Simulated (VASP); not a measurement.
A run of VASP 6.6.1:

INCAR

```
SYSTEM = IrO2
ALGO = Normal
DIPOL = 0.5 0.5 0.374
EDIFF = 1E-6
ENCUT = 520
GGA = PE
GGA_COMPAT = .False.
IDIPOL = 3
ISIF = 2
ISMEAR = 0
IVDW = 12
LASPH = .True.
LCHARG = .False.
LDIPOL = .True.
LREAL = .False.
LWAVE = .False.
NBANDS = 30
NELM = 120
NELMDL = -8
PREC = Accurate
SIGMA = 0.1
```

The input KPOINTS:

```
k-points
0
Gamma
  12 12 1
  0 0 0
```

The input POSCAR:

```
IrO2
1.0
    2.9700716752      0.0000000000      0.0000000000
   -1.4850358376      2.5721575218      0.0000000000
    0.0000000000      0.0000000000     22.2907902853
Ir O
2 4
Direct
    0.0000000000      0.0000000000      0.2556076971
    0.6666666667      1.8333333333      0.4931674729
    0.3333333333      0.6666666667      0.3093382987
    0.3333333333      0.6666666667      0.2018770955
    0.3333333333      1.1666666667      0.5468980745
    0.3333333333      1.1666666667      0.4394368713
```

Potentials or basis: VASP PAW PBE potentials, release 64 (Ir, O).

Run with:

```console
$ cat potpaw_PBE.64/Ir/POTCAR potpaw_PBE.64/O/POTCAR > POTCAR
$ mpirun -np 1 vasp_std > vasp.out
```

Hardware: 1 thread of AMD EPYC 7R13, on a shared host.

Problem. How long does it take, and how much memory?

Solution. Run time: 12 min on 1 thread of AMD EPYC 7R13, on a shared host, peak memory 0.38 GiB. Counts: scf iterations 23, k points 43.
